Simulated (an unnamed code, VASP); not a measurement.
# SrAlO4: VASP beside the unnamed code

INCAR

```
PREC     = Accurate       # precision mode
ENCUT    = 600            # plane-wave cutoff, eV
EDIFF    = 1E-6           # SCF threshold, eV
ISMEAR   = 0              # smearing method
SIGMA    = 0.1            # smearing width, eV
LREAL    = False          # projectors in reciprocal space
LASPH    = True           # aspherical terms in the spheres
NELM     = 120            # most SCF steps
ALGO     = Normal         # electronic algorithm
ISIF     = 2              # what is computed and relaxed
LWAVE    = False          # write WAVECAR
LCHARG   = True           # write CHGCAR
GGA      = PE             # functional
LELF     = True           # ELF
LVHAR    = True         
NBANDS   = 28             # bands
GGA_COMPAT= False
```

KPOINTS

```
regular mesh
0
Gamma
  4 6 4
```

The input POSCAR:

```
SrAlO4
1.0
    4.6491171005      0.0000000000      0.0000000000
    0.0000000000      3.1509581049      0.0000000000
   -0.3040657216      0.0000000000      4.8947049128
Sr Al O
1 1 4
Direct
    0.0000000000      0.0000000000      0.0000000000
    0.5000000000      0.5000000000      0.5000000000
    0.0946229372      0.5000000000      0.3915475263
    0.9053770628      0.5000000000      0.6084524737
    0.4724013012      0.0000000000      0.7370015584
    0.5275986988      0.0000000000      0.2629984416
```

Input for the unnamed code:

```yaml
crystal:
  lattice:
    - [4.6491171005, 0.0, 0.0]
    - [0.0, 3.1509581049, 0.0]
    - [-0.3040657216, 0.0, 4.8947049128]
  atoms:
    - { symbol: Sr, position: [0.0, 0.0, 0.0] }
    - { symbol: Al, position: [0.5, 0.5, 0.5] }
    - { symbol: O, position: [0.0946229372, 0.5, 0.3915475263] }
    - { symbol: O, position: [0.9053770628, 0.5, 0.6084524737] }
    - { symbol: O, position: [0.4724013012, 0.0, 0.7370015584] }
    - { symbol: O, position: [0.5275986988, 0.0, 0.2629984416] }
basis:
  ecutwfc: 420
kpoints:
  mp_grid: { grid: [4, 6, 4] }
hamiltonian:
  xc: pbe
scf:
  occupations: { method: gaussian, width: 0.1 }
  lower_state_search: "off"
output:
  forces: true
  stress: true
  eigenvalues: true
```

Change from the starting cell: species swapped into the CrFeSb4 type (P2/m, No. 10).

Alike in both runs: task single point; functional PBE; k mesh 4 × 6 × 4; occupations gaussian, width 0.1 eV; no spin polarisation.

|  | VASP | unnamed code |
| --- | --- | --- |
| version | VASP 6.6.1 | unnamed code |
| potentials or method | VASP PAW PBE potentials, release 64 (Sr_sv, Al, O) | scalar-relativistic, plane waves, PAW |
| plane-wave cutoff (eV) | 600 | 420 |
| valence electrons in the cell | 37 | 37 |

```csv
,VASP,unnamed code,unnamed code less VASP
gap on the k mesh at the Fermi level (eV),none,none,-
pressure (GPa),0.6,0.3,-0.26
"traceless stress, the component that is largest in VASP (GPa)",0.70,0.46,-0.244
rms of the force components (eV/Å),0.082,0.040,-0.0415
```

Atom by atom the forces differ by 0.065 eV/Å (rms over components). A gap of «none» marks a metal or a gap that the smearing closes. The functional is the same, so the differences come from potentials, cutoffs and numerics.

Cost of the runs:

- unnamed code: 5.4 s of wall time on 1 thread of an Intel Xeon Platinum 8259CL (Skylake/Cascade Lake), started by `dft run input.yaml --threads 1 --pin off --max-ram 2560MiB --backend cpu --events-out ev --progress --plain --runs-dir out`.

Each time is that of a single run on a host shared with other jobs, which can slow it. A run may also have computed things that aren't shown. The unnamed code was a development build.
